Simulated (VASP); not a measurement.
Crystal: F.

```
F
1.0
     2.75706   -1.63343   -0.00385
     2.75706    1.63343   -0.00385
    -1.54992    0.00000    7.32963
F
4
Direct
  0.05458 0.05458 0.09430
  0.94542 0.94542 0.90570
  0.50859 0.50859 0.59562
  0.49141 0.49141 0.40438
```

```yaml
Program: VASP 6.6.1
Task: relaxation of cell and atoms
Functional: PBE
Dispersion: D3(BJ)
Potentials_or_basis: VASP PAW PBE potentials, release 64 (F)
Cutoff: 800 eV
k_mesh: 8 × 8 × 4
Occupations: gaussian, width 0.02 eV
Spin: no spin polarisation
```

At the start: pressure 0.7 GPa; volume 16.50 Å³/atom.

Question: How do energy, volume and symmetry change on relaxing?

Answer: Over 84 steps the energy falls by 2.1 meV/atom and the volume is 16.32 Å³/atom (-1.1 %); space group C2/m (No. 12, to 0.1 Å) before and after.

Step by step:
| step | energy change (eV) | largest force (eV/Å) | pressure (GPa) | volume (Å³) |
| --- | --- | --- | --- | --- |
| 1 | 0.0000 | 0.3207 | 0.71 | 66.00 |
| 4 | -0.0027 | 0.0149 | 0.00 | 66.14 |
| 7 | -0.0048 | 0.0246 | 0.00 | 66.18 |
| 10 | -0.0064 | 0.0843 | 0.11 | 66.24 |
| 13 | -0.0065 | 0.0084 | -0.03 | 66.26 |
| 16 | -0.0065 | 0.0189 | -0.02 | 66.22 |
| 19 | -0.0067 | 0.0321 | -0.04 | 66.03 |
| 22 | -0.0068 | 0.0752 | -0.09 | 65.59 |
| 25 | -0.0069 | 0.0425 | -0.03 | 65.44 |
| 28 | -0.0069 | 0.0120 | 0.06 | 65.23 |
| 31 | -0.0070 | 0.0104 | 0.05 | 65.24 |
| 34 | -0.0070 | 0.0598 | -0.01 | 65.15 |
| 37 | -0.0070 | 0.0443 | 0.01 | 65.16 |
| 40 | -0.0071 | 0.0289 | 0.04 | 65.07 |
| 43 | -0.0072 | 0.0291 | 0.11 | 64.86 |
| 46 | -0.0073 | 0.0192 | 0.05 | 64.87 |
| 49 | -0.0075 | 0.1071 | 0.14 | 65.14 |
| 52 | -0.0075 | 0.0701 | 0.10 | 65.11 |
| 55 | -0.0076 | 0.0240 | 0.00 | 65.24 |
| 58 | -0.0077 | 0.0116 | 0.03 | 65.26 |
| 61 | -0.0077 | 0.0215 | 0.04 | 65.27 |
| 64 | -0.0079 | 0.0433 | -0.05 | 65.46 |
| 67 | -0.0081 | 0.0887 | -0.17 | 65.71 |
| 70 | -0.0083 | 0.0269 | -0.11 | 65.92 |
| 73 | -0.0084 | 0.0168 | -0.08 | 65.99 |
| 76 | -0.0084 | 0.0070 | -0.04 | 65.96 |
| 79 | -0.0084 | 0.0050 | -0.04 | 65.79 |
| 82 | -0.0085 | 0.0280 | -0.04 | 65.35 |
| 84 | -0.0085 | 0.0048 | 0.02 | 65.26 |

Final structure:
```
F
1.0
     2.83057   -1.64030   -0.11452
     2.83057    1.64030   -0.11452
    -1.88103    0.00000    7.10436
F
4
Direct
  0.07506 0.07506 0.09681
  0.92494 0.92494 0.90319
  0.50245 0.50245 0.59751
  0.49755 0.49755 0.40249
```

The PBE+D3(BJ) cell relaxation behind this (4 atoms in its input) took 19 min of wall time on 4 MPI ranks of AMD EPYC 9R45 (Zen 5). The command was `mpirun -np 4 vasp_std > vasp.out`. The host was shared with other jobs, which can slow a run.
